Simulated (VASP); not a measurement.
# TiB2 (AlB2 type) (P6/mmm) in VASP: notebook, part 2 of 2

VASP 6.6.1. The steps go on from the part before.

## Step 6: Single point, PBE (volume scaled by 0.62)

Input file INCAR:

```
SYSTEM = TiB2
  PREC = Accurate
  ENCUT = 520
  EDIFF = 1E-7
  ISMEAR = -1
  SIGMA = 0.08
  LREAL = .False.
  LASPH = .True.
  NELM = 100
  ALGO = Normal
  ISIF = 2
  LWAVE = .False.
  LCHARG = .False.
  GGA = PE
  NBANDS = 16
```

Input file KPOINTS:

```
regular mesh
0
Gamma
  11 11 9
  0 0 0
```

Input file POSCAR:

```
TiB2
1.0
    2.6285180418      0.0000000000      0.0000000000
   -1.3142590209      2.2763633985      0.0000000000
    0.0000000000      0.0000000000      2.6600449154
Ti B
1 2
Direct
    0.0000000000      0.0000000000      0.0000000000
    0.3333333333      0.6666666667      0.5000000000
    0.6666666667      0.3333333333      0.5000000000
```

Potentials or basis: VASP PAW PBE potentials, release 64 (Ti_sv, B).

Started as:

```bash
$ cat potpaw_PBE.64/Ti_sv/POTCAR potpaw_PBE.64/B/POTCAR > POTCAR
$ mpirun -np 1 vasp_std > vasp.out
```

OUTCAR:

```text
SYSTEM = TiB2
   PREC = Accurate
   ENCUT = 520
   EDIFF = 1E-7
   ISMEAR = -1
   LREAL = .False.
   LASPH = .True.
   NELM = 100
   ISIF = 2
   GGA = PE

 ion  position               nearest neighbor table
   1  0.000  0.000  0.000-   2 2.02   3 2.02   2 2.02   3 2.02   2 2.02   2 2.02   3 2.02   3 2.02
                             3 2.02   3 2.02   2 2.02   2 2.02
   2  0.333  0.667  0.500-   3 1.52   3 1.52   3 1.52   1 2.02   1 2.02   1 2.02   1 2.02   1 2.02
                             1 2.02
   3  0.667  0.333  0.500-   2 1.52   2 1.52   2 1.52   1 2.02   1 2.02   1 2.02   1 2.02   1 2.02
                             1 2.02

  LATTYP: Found a hexagonal cell.
 ALAT       =     2.6285180418
 C/A-ratio  =     1.0119941629

  Lattice vectors:

 A1 = (   2.6285180418,   0.0000000000,   0.0000000000)
 A2 = (  -1.3142590209,   2.2763633985,   0.0000000000)
 A3 = (   0.0000000000,   0.0000000000,   2.6600449154)

Analysis of symmetry for initial positions (statically):
=====================================================================
 Subroutine PRICEL returns:
 Original cell was already a primitive cell.

 Routine SETGRP: Setting up the symmetry group for a
 hexagonal supercell.

 Subroutine GETGRP returns: Found 24 space group operations
 (whereof 24 operations were pure point group operations)
 out of a pool of 24 trial point group operations.

The static configuration has the point symmetry D_6h.

Analysis of symmetry for dynamics (positions and initial velocities):
=====================================================================
 Subroutine PRICEL returns:
 Original cell was already a primitive cell.

 Routine SETGRP: Setting up the symmetry group for a
 hexagonal supercell.

 Subroutine GETGRP returns: Found 24 space group operations
 (whereof 24 operations were pure point group operations)
 out of a pool of 24 trial point group operations.

[... 114 lines left out ...]
   NUPDOWN=      -1.0000    fix difference up-down
   EMIN   =  10.00;   EMAX   =-10.00  energy-range for DOS
   EFERMI =   0.00;   METHOD = LEGACY
   ISMEAR =    -1;   SIGMA  =   0.08  broadening in eV -4-tet -1-fermi 0-gaus
   EFERMI_NEDOS =   21; number of points for ismear=-14 and -15
   IALGO  =     38    algorithm
   IMIX   =      4    mixing-type and parameters
     AMIX     =   0.40;   BMIX     =  1.00
     AMIX_MAG =   1.60;   BMIX_MAG =  1.00
  volume/ion in A,a.u.               =       5.31        35.80
  Fermi-wavevector in a.u.,A,eV,Ry     =   1.705631  3.223176 39.581771  2.909178
  Thomas-Fermi vector in A             =   2.784816
   LORBIT       =      0    0 simple, 1 ext, 2 COOP (PROOUT), +10 PAW based schemes
   GGA     = PE    functional components
   LHFCALC =     F    Hartree Fock is set to
   AEXX    =    0.0000 exact exchange contribution
   IVDW    =     0    specifies the selected vdW correction
   LEPSILON=     F    determine dielectric tensor
   LRPA    =     F    only Hartree local field effects (RPA)
 non-spin polarized calculation
  energy-cutoff  :      520.00
  volume of cell :       15.92
 maximum number of plane-waves:       442
 NGX is ok and might be reduce to    20
   NGX =  9   NGY =  9   NGZ =  9

 number of electron      18.0000003 magnetization

 Free energy of the ion-electron system (eV)
  ---------------------------------------------------
  ext. energy  EPLUGINS =         0.00000000
  ---------------------------------------------------
  free energy    TOTEN  =       -18.23681154 eV

  energy without entropy =      -18.23109418  energy(sigma->0) =      -18.23395286

 E-fermi :  15.8917     XC(G=0): -15.2551

 val. band max:       15.8172435498   @ k =   0.0909   0.0000   0.4444
 cond. band min:      15.9048832136   @ k =   0.0000   0.0000   0.3333
 fundamental gap:      0.0876396638
 Fermi energy:        15.8916511026

 k-point     1 :       0.0000    0.0000    0.0000
  band No.  band energies     occupation
      1     -39.8286      2.00000
      2     -16.0864      2.00000
      3     -15.3894      2.00000
      4     -15.3894      2.00000
      5       0.4720      2.00000
      6      11.6770      2.00000
[... 433 lines left out ...]
      3     -16.0849      2.00000
      4     -15.6027      2.00000
      5       2.2618      2.00000
      6       9.6087      2.00000
[... 8 lines left out ...]
     15      28.9516      0.00000
     16      29.8169      0.00000

 [... further k-points ...]
[... 5 lines left out ...]
  --------------------------------------------------------------------------------------
  -------------------------------------------------------------------------------------
  Total       29.6612816     29.6612816     29.5512826      0.0000000     -0.0000000     -0.0000000
  in kB     2985.7879975   2985.7879975   2974.7151954      0.0000000     -0.0000000     -0.0000000
  external PRESSURE =    2982.0970635 kB  Pullay stress =       0.0000000 kB

 VOLUME and BASIS-vectors are now :
 -----------------------------------------------------------------------------
  energy-cutoff  :      520.00
  volume of cell :       15.92
      direct lattice vectors                 reciprocal lattice vectors
     2.628518042  0.000000000  0.000000000     0.380442509  0.219648585  0.000000000
    -1.314259021  2.276363399  0.000000000     0.000000000  0.439297171  0.000000000
     0.000000000  0.000000000  2.660044915     0.000000000  0.000000000  0.375933502

 POSITION                                       TOTAL-FORCE (eV/Angst)
 -----------------------------------------------------------------------------------
      0.00000      0.00000      0.00000         0.000000      0.000000      0.000000
     -0.00000      1.51758      1.33002         0.000000      0.000000      0.000000
      1.31426      0.75879      1.33002        -0.000000     -0.000000      0.000000
 -----------------------------------------------------------------------------------
    total drift:                               -0.000000      0.000000      0.000000

  FREE ENERGIE OF THE ION-ELECTRON SYSTEM (eV)
  ---------------------------------------------------
  free  energy   TOTEN  =       -18.2368115407 eV

  energy  without entropy=      -18.2310941808  energy(sigma->0) =      -18.23395286
```

stdout:

```text
POSCAR found type information on POSCAR TiB
 POSCAR found :  2 types and       3 ions
 scaLAPACK will be used
 LDA part: xc-table for (Slater+PW92), standard interpolation
 POSCAR, INCAR and KPOINTS ok, starting setup
 FFT: planning ... GRIDC
 FFT: planning ... GRID_SOFT
 FFT: planning ... GRID
 WAVECAR not read
 entering main loop
```

Run time: 15 s. Hardware: 1 thread of Intel Xeon 6975P-C, shared host; peak memory 0.14 GiB.

What came out:

| Property | Result |
| --- | --- |
| Free energy | -18.2368 eV |
| Pressure | 298.2 GPa |
| Band gap on the k mesh | zero (band 9 reaches 17.08 eV, above the bottom of band 10 at 15.26 eV) |

Levels at points of the mesh, in eV from the Fermi level:
| k point | band 5 | band 6 | band 7 | band 8 | band 9 | band 10 | band 11 | band 12 | band 13 | band 14 |
| --- | --- | --- | --- | --- | --- | --- | --- | --- | --- | --- |
| (0.00, 0.00, 0.00) | -15.42 | -4.21 | -4.21 | -3.42 | -1.01 | 3.81 | 3.81 | 7.13 | 7.13 | 8.22 |

## Step 7: The runs side by side

```csv
task,cell,cutoff (eV),gap on the mesh (eV),pressure (GPa)
relaxation of shape and atoms at fixed volume,"relaxed from a = 2.906, b = 2.906, c = 3.089 Å, angles 90.0, 90.0, 120.0°, 3 atoms",600,none,41.2
relaxation of shape and atoms at fixed volume,"relaxed from a = 2.970, b = 2.970, c = 3.158 Å, angles 90.0, 90.0, 120.0°, 3 atoms",600,none,17.6
relaxation of cell and atoms,"relaxed from a = 3.158, b = 3.158, c = 3.474 Å, angles 90.0, 90.0, 120.0°, 3 atoms",600,none,0.0
single point,"a = 2.629, b = 2.629, c = 2.660 Å, angles 90.0, 90.0, 120.0°, 3 atoms",520,none,298.2
```

Alike in all rows: level PBE; potentials or basis VASP PAW PBE potentials, release 64 (Ti_sv, B); no spin polarisation; k mesh 11 × 11 × 9; smearing fermi-dirac 0.08 eV.

Total energies depend on the potentials used, so only differences within one code and one set of settings carry meaning.
